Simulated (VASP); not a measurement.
NaF (a cell with a defect): relaxation of the atoms with PBEsol

System: NaF (a cell with a defect).

```
F Na
1.0
     9.26000    0.00000    0.00000
     0.00000    9.26000    0.00000
     0.00000    0.00000    9.26000
F Na
31 31
Direct
  0.24776 0.99992 0.00217
  0.25102 0.99805 0.49893
  0.25059 0.49695 0.00111
  0.24627 0.50284 0.50221
  0.74806 0.99836 0.99486
  0.75022 0.00308 0.49961
  0.75029 0.50354 0.00062
  0.74453 0.50392 0.49943
  0.00582 0.24729 0.99862
  0.00097 0.25076 0.49983
  0.99979 0.75086 0.99929
  0.00261 0.75133 0.49774
  0.49676 0.24822 0.99679
  0.49872 0.24996 0.50304
  0.50033 0.75287 0.00524
  0.50031 0.75423 0.49850
  0.00089 0.00216 0.25184
  0.99774 0.99495 0.74776
  0.00171 0.50008 0.24976
  0.99872 0.49860 0.74730
  0.50125 0.99987 0.25259
  0.50114 0.99972 0.75401
  0.49998 0.50367 0.24926
  0.49937 0.49438 0.74988
  0.24668 0.25128 0.74758
  0.24778 0.74735 0.25331
  0.24860 0.75084 0.74634
  0.75191 0.25192 0.24834
  0.75198 0.25311 0.75390
  0.74953 0.74865 0.24960
  0.75051 0.74941 0.75354
  0.99919 0.99879 0.00192
  0.00022 0.99933 0.50252
  0.99722 0.49954 0.00084
  0.99975 0.49990 0.50075
  0.49937 0.00107 0.99969
  0.49870 0.99593 0.49994
  0.50680 0.49896 0.99617
  0.25447 0.25293 0.00117
  0.24438 0.24955 0.50489
  0.24625 0.75456 0.00456
  0.24784 0.74907 0.50190
  0.74987 0.25272 0.00032
  0.74794 0.25042 0.50269
  0.74678 0.74556 0.99952
  0.75183 0.74790 0.50006
  0.24684 0.00085 0.24879
  0.24701 0.00187 0.74873
  0.24955 0.49968 0.25381
  0.25097 0.49982 0.75128
  0.75333 0.99851 0.24980
  0.75141 0.00197 0.74942
  0.75011 0.49975 0.24986
  0.75400 0.49977 0.74826
  0.00069 0.25127 0.25007
  0.00290 0.25067 0.74989
  0.99877 0.74880 0.25153
  0.00168 0.74991 0.74802
  0.49612 0.25107 0.25162
  0.50391 0.25152 0.74888
  0.50036 0.75080 0.24996
  0.49985 0.74969 0.75325
```

```
Program                : VASP 6.6.1
Task                   : relaxation of the atoms
Functional             : PBEsol
Potentials or basis    : VASP PAW PBE potentials, release 64 (F, Na_pv)
Cutoff                 : 520 eV
k mesh                 : 1 × 1 × 1, shifted
Occupations            : fermi-dirac, width 0.05 eV
Spin                   : no spin polarisation
Dipole correction      : no
Further INCAR settings : LREAL = Auto; ALGO = Normal; EDIFF = 1e-07; ISYM = -1; IBRION = 2; EDIFFG = -0.03; NSW = 100
```

```
Energy gained by relaxing    : 28.2 meV/atom
Ionic steps                  : 9
Pressure after relaxing      : 0.3 GPa
Largest force after relaxing : 0.027 eV/Å
Band gap on the k mesh       : 5.63 eV
```

Forces in eV/Å, atoms in the order of the input:
```
F    0.008 -0.002  0.000
F    0.001  0.001 -0.004
F    0.001 -0.017  0.001
F    0.023 -0.003 -0.014
F   -0.002  0.001 -0.002
F    0.006 -0.006  0.002
F   -0.001  0.005  0.002
F    0.002  0.006  0.009
F   -0.005  0.007 -0.003
F    0.014  0.001 -0.003
F    0.008  0.001  0.000
F    0.009  0.010  0.001
F   -0.018  0.000  0.004
F    0.003  0.010 -0.008
F    0.014  0.007 -0.003
F   -0.002  0.000 -0.003
F    0.009 -0.001  0.008
F    0.001  0.004 -0.003
F    0.002  0.000  0.004
F   -0.001 -0.002  0.005
F   -0.002  0.001  0.002
F    0.001  0.001  0.010
F   -0.009 -0.006  0.016
F   -0.006  0.001  0.001
F   -0.003  0.003 -0.010
F   -0.002 -0.010 -0.009
F   -0.003 -0.003 -0.012
F   -0.013  0.001  0.001
F   -0.005 -0.001  0.006
F    0.004 -0.001  0.000
F    0.000 -0.002  0.004
Na   0.001  0.002  0.007
Na  -0.003 -0.006  0.011
Na  -0.010  0.005  0.003
Na   0.017  0.002  0.007
Na   0.009 -0.006 -0.007
Na  -0.002  0.017 -0.002
Na   0.000  0.002  0.018
Na  -0.008  0.002 -0.003
Na   0.016  0.002 -0.002
Na   0.006 -0.004  0.004
Na  -0.005 -0.002 -0.011
Na  -0.006 -0.002  0.000
Na  -0.006 -0.004 -0.006
Na   0.000  0.001  0.001
Na   0.003 -0.011 -0.005
Na  -0.004 -0.005 -0.001
Na   0.000  0.007 -0.007
Na   0.003 -0.006  0.000
Na  -0.001 -0.012 -0.008
Na  -0.012 -0.005  0.001
Na  -0.004  0.003  0.002
Na   0.000 -0.009  0.007
Na  -0.001 -0.005 -0.001
Na   0.000 -0.001  0.002
Na   0.002  0.004 -0.009
Na   0.003  0.005  0.004
Na  -0.003  0.006  0.003
Na  -0.007  0.004  0.001
Na  -0.011  0.007 -0.008
Na  -0.010 -0.005 -0.001
Na   0.000  0.006  0.000
```

Step by step:
| step | energy change (eV) | largest force (eV/Å) | pressure (GPa) |
| --- | --- | --- | --- |
| 1 | 0.0000 | 1.3227 | -0.25 |
| 2 | -0.9561 | 0.9200 | -0.13 |
| 3 | -1.6472 | 0.3403 | 0.29 |
| 4 | -1.6484 | 0.3273 | 0.27 |
| 5 | -1.7010 | 0.1697 | 0.28 |
| 6 | -1.7269 | 0.1341 | 0.31 |
| 7 | -1.7383 | 0.0712 | 0.32 |
| 8 | -1.7435 | 0.0523 | 0.32 |
| 9 | -1.7455 | 0.0271 | 0.32 |

Final structure:
```cif
data_structure
_symmetry_space_group_name_H-M 'P 1'
_symmetry_Int_Tables_number 1
_cell_length_a 9.2600
_cell_length_b 9.2600
_cell_length_c 9.2600
_cell_angle_alpha 90.000
_cell_angle_beta 90.000
_cell_angle_gamma 90.000
_cell_volume 794.02
loop_
_atom_site_label
_atom_site_type_symbol
_atom_site_fract_x
_atom_site_fract_y
_atom_site_fract_z
_atom_site_occupancy
F1 F 0.24870 0.00654 0.00696 1
F2 F 0.24724 0.00703 0.49489 1
F3 F 0.24799 0.49473 0.00750 1
F4 F 0.23459 0.49464 0.49540 1
F5 F 0.75088 0.00146 0.00149 1
F6 F 0.75154 0.00257 0.49887 1
F7 F 0.75249 0.49887 0.00199 1
F8 F 0.76477 0.49885 0.49834 1
F9 F 0.00678 0.24894 0.00660 1
F10 F 0.00599 0.24787 0.49453 1
F11 F 0.00090 0.75092 0.00155 1
F12 F 0.00111 0.75211 0.49900 1
F13 F 0.49504 0.24797 0.00716 1
F14 F 0.49345 0.23580 0.49478 1
F15 F 0.49814 0.75226 0.00262 1
F16 F 0.49824 0.76565 0.49922 1
F17 F 0.00582 0.00643 0.24907 1
F18 F 0.00114 0.00105 0.75119 1
F19 F 0.00698 0.49421 0.24793 1
F20 F 0.00196 0.49874 0.75227 1
F21 F 0.49390 0.00733 0.24824 1
F22 F 0.49863 0.00197 0.75250 1
F23 F 0.49437 0.49468 0.23568 1
F24 F 0.49888 0.49854 0.76577 1
F25 F 0.24921 0.24892 0.75084 1
F26 F 0.24872 0.75045 0.25017 1
F27 F 0.24919 0.75082 0.75175 1
F28 F 0.75016 0.24947 0.24923 1
F29 F 0.75105 0.24934 0.75077 1
F30 F 0.75034 0.75118 0.24936 1
F31 F 0.75048 0.75087 0.75081 1
Na1 Na 0.99928 0.99936 0.99946 1
Na2 Na 0.99900 0.99964 0.50055 1
Na3 Na 0.99994 0.50049 0.99952 1
Na4 Na 0.99905 0.50075 0.50068 1
Na5 Na 0.50033 0.99972 0.00006 1
Na6 Na 0.50030 0.00006 0.50121 1
Na7 Na 0.50087 0.50087 0.00005 1
Na8 Na 0.25226 0.25176 0.98262 1
Na9 Na 0.25476 0.25601 0.51785 1
Na10 Na 0.25079 0.74842 0.99877 1
Na11 Na 0.25585 0.74288 0.50316 1
Na12 Na 0.74853 0.25146 0.99810 1
Na13 Na 0.74234 0.25665 0.50241 1
Na14 Na 0.74839 0.74883 0.99914 1
Na15 Na 0.74301 0.74413 0.50123 1
Na16 Na 0.25129 0.98227 0.25224 1
Na17 Na 0.25111 0.99783 0.74887 1
Na18 Na 0.25592 0.51753 0.25679 1
Na19 Na 0.25629 0.50242 0.74346 1
Na20 Na 0.74827 0.99850 0.25135 1
Na21 Na 0.74865 0.99904 0.74877 1
Na22 Na 0.74251 0.50266 0.25592 1
Na23 Na 0.74360 0.50117 0.74351 1
Na24 Na 0.98185 0.25173 0.25169 1
Na25 Na 0.99802 0.25106 0.74872 1
Na26 Na 0.99756 0.74794 0.25141 1
Na27 Na 0.99889 0.74838 0.74879 1
Na28 Na 0.51727 0.25612 0.25637 1
Na29 Na 0.50249 0.25597 0.74315 1
Na30 Na 0.50208 0.74316 0.25673 1
Na31 Na 0.50078 0.74337 0.74405 1
```

Levels at points of the mesh, in eV from the valence-band top:
```tsv
k point	band 215	band 216	band 217	band 218	band 219	band 220
(0.25, 0.25, 0.25)	-0.12	0.00	0.00	5.63	6.86	7.60
```

Run time: 9.5 min on 4 MPI ranks on Intel(R) Xeon(R) 6975P-C (Granite Rapids) (shared host), peak memory 0.34 GiB a rank.

Caveat: the PAW data sets were made with another functional, which shifts forces and pressure a little.
